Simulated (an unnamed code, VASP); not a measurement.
# Two plane-wave programs on Re

Contents of INCAR:

```
  ALGO = Normal
  EDIFF = 1E-6
  ENCUT = 560
  GGA = PE
  GGA_COMPAT = F
  ISIF = 2
  ISMEAR = -1
  LASPH = T
  LCHARG = T
  LELF = T
  LREAL = F
  LVHAR = T
  LWAVE = F
  NBANDS = 22
  NELM = 120
  PREC = Accurate
  SIGMA = 0.1
```

File KPOINTS:

```
k-points
0
Gamma
  16 16 16
```

POSCAR

```
Re
1.0
    0.0000000000      2.9347648480      2.9347648480
    2.9347648480      0.0000000000      2.9347648480
    2.9347648480      2.9347648480      0.0000000000
Re
2
Direct
    0.1250000000      0.1250000000      0.1250000000
    0.8750000000      0.8750000000      0.8750000000
```

Input for the unnamed code:

```yaml
crystal:
  lattice:
    - [0.0, 2.934764848, 2.934764848]
    - [2.934764848, 0.0, 2.934764848]
    - [2.934764848, 2.934764848, 0.0]
  atoms:
    - { symbol: Re, position: [0.125, 0.125, 0.125] }
    - { symbol: Re, position: [0.875, 0.875, 0.875] }
hamiltonian:
  xc: pbe
  pseudopotentials:
    kind: paw
    paw:
      Re: "pseudopotentials/Re.paw"
basis:
  ecutwfc: 420
  fft_grid_basis: typed
kpoints:
  mp_grid: { grid: [16, 16, 16], shift: [0, 0, 0] }
magnetization:
  spin_polarized: false
scf:
  occupations: { method: fermi_dirac, width: 0.1 }
output:
  stress: true
```

Alike in both runs: task single point; functional PBE; k mesh 16 × 16 × 16; occupations fermi-dirac, width 0.1 eV; no spin polarisation.

```csv
,VASP,unnamed code
version,VASP 6.6.1,unnamed code
potentials or method,"VASP PAW PBE potentials, release 64 (Re_sv_GW)","plane waves (420 eV) with PAW, scalar-relativistic"
plane-wave cutoff (eV),560,420
valence electrons in the cell,30,30
```

|  | VASP | unnamed code | unnamed code less VASP |
| --- | --- | --- | --- |
| pressure (GPa) | -16.7 | -15.8 | +0.87 |

Neither program's run includes spin-orbit coupling.
